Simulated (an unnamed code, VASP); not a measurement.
TeWO: VASP beside the unnamed code

File INCAR:

```
SYSTEM = TeWO
PREC = Accurate
ENCUT = 520
EDIFF = 1E-6
ISMEAR = -1
SIGMA = 0.02
LREAL = .False.
LASPH = .True.
NELM = 80
ALGO = Normal
ISIF = 2
LWAVE = .False.
LCHARG = .True.
LDIPOL = .True.
IDIPOL = 3
DIPOL = 0.5 0.5 0.298
GGA = PE
LELF = .True.
LVHAR = .True.
LVACPOTAV = .True.
NBANDS = 20
```

KPOINTS

```
regular mesh
0
Gamma
  12 12 1
  0 0 0
```

File POSCAR:

```
TeWO
1.0
    3.0463538343      0.0000000000      0.0000000000
   -1.5231769172      2.7770734836      0.0000000000
    0.0000000000      0.0000000000     30.1707239296
W O Te
1 1 1
Direct
   -0.0002892332     -0.0005784665      0.3093700550
    0.3256872404      0.6513744808      0.3436855433
    0.6746019929      0.3492039857      0.2418516656
```

Input for the unnamed code:

```yaml
crystal:
  lattice:
    - [3.0463538343, 0.0, 0.0]
    - [-1.5231769172, 2.7770734836, 0.0]
    - [0.0, 0.0, 30.1707239296]
  atoms:
    - { symbol: W, position: [-0.0002892332, -0.0005784665, 0.309370055] }
    - { symbol: O, position: [0.3256872404, 0.6513744808, 0.3436855433] }
    - { symbol: Te, position: [0.6746019929, 0.3492039857, 0.2418516656] }
  periodic: [true, true, false]
kpoints:
  mp_grid: { grid: [12, 12, 1] }
  band_path:
    path:
      - [0.0, 0.0, 0.0]
      - [0.5, 0.0, 0.0]
      - [0.3333333333, 0.3333333333, 0.0]
      - [0.330729, 0.333333, 0.0]
    npoints: 1
hamiltonian:
  xc: pbe
scf:
  occupations: { method: fermi_dirac, width: 0.02 }
  n_extra_bands: 4
output:
  forces: true
  stress: true
  eigenvalues: true
```

Change from the starting cell: uniaxial_x strain -5.0%.

Alike in both runs: task single point; functional PBE; k mesh 12 × 12 × 1; occupations fermi-dirac, width 0.02 eV; no spin polarisation.

|  | VASP | unnamed code |
| --- | --- | --- |
| version | VASP 6.6.1 | unnamed code |
| potentials or method | VASP PAW PBE potentials, release 64 (W_sv, O, Te) | plane waves, PAW |
| plane-wave cutoff (eV) | 520 | 420 |
| valence electrons in the cell | 26 | 36 |

The unnamed code gave:

```
rms of the force components (eV/Å) : 0.176
```

Q: What did VASP give for the same quantities?

A: rms of the force components (eV/Å): 0.206.

Atom by atom the forces differ by 0.050 eV/Å (rms over components). The functional is the same, so the differences come from potentials, cutoffs and numerics. VASP's potentials hold 26 valence electrons a cell and the unnamed code's 36, so a difference there can come from the potentials and not from the codes.

Spin-orbit coupling is off throughout.

Cost of the runs:

|  | VASP | unnamed code |
| --- | --- | --- |
| wall time | not given | 9 s |
| run on | 1 core | 4 threads |
| processor | Intel Xeon Platinum 8259CL (Skylake/Cascade Lake) | Arm Neoverse V2 |
| launch command | `mpirun -np 1 vasp_std > vasp.out` | `dft run input.yaml --threads 4 --pin off --max-ram 5529MiB --backend cpu --events-out ev --progress --plain --runs-dir out` |

Each run was timed once on a shared host, so it is rough. A run may also have computed things that aren't shown. The unnamed code was a development build.
